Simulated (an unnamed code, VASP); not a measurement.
# NiO: VASP beside the unnamed code

```xyz
2
Lattice="0.0000 2.1504 2.1504 2.1504 0.0000 2.1504 2.1504 2.1504 0.0000" Properties=species:S:1:pos:R:3 pbc="T T T"
Ni    0.0000    0.0000    0.0000
O     2.1504    2.1504    2.1504
```

Alike in both runs: task single point; functional PBE; k mesh 10 × 10 × 10; occupations gaussian, width 0.05 eV; collinear spin; Hubbard terms Ni d U = 6.2 eV.

|  | VASP | unnamed code |
| --- | --- | --- |
| version | VASP 6.6.1 | unnamed code |
| potentials or method | VASP PAW PBE potentials, release 64 (Ni_sv_GW, O) | scalar-relativistic, plane waves, PAW |
| plane-wave cutoff (eV) | 700 | 420 |
| valence electrons in the cell | 24 | 24 |

|  | VASP | unnamed code | unnamed code less VASP |
| --- | --- | --- | --- |
| gap on the k mesh at the Fermi level (eV) | 1.89 | 1.82 | -0.068 |
| least direct gap on the mesh (eV) | 2.97 | 2.87 | -0.097 |
| pressure (GPa) | -6.1 | -4.0 | +2.17 |
| net moment per atom (μB) | 1.00 | 1.00 | 0.000 |
| size of the moment on the site where the two differ most (μB) | 1.80 | 1.74 | -0.057 |

Site moments also hang on the region over which each program counts them. The programs project onto different local orbitals, so the same U acts differently, and such runs can settle in different states.

Run times:

- unnamed code: 2.3 s of wall time on 4 threads of an Intel Xeon Platinum 8259CL (Skylake/Cascade Lake), started by `dft run input.yaml --threads 4 --pin off --max-ram 10240MiB --backend cpu --events-out ev --progress --plain --runs-dir out`.

Each run was timed once on a shared host, so it is rough. A run may also have computed things that aren't shown. The unnamed code was a development build.
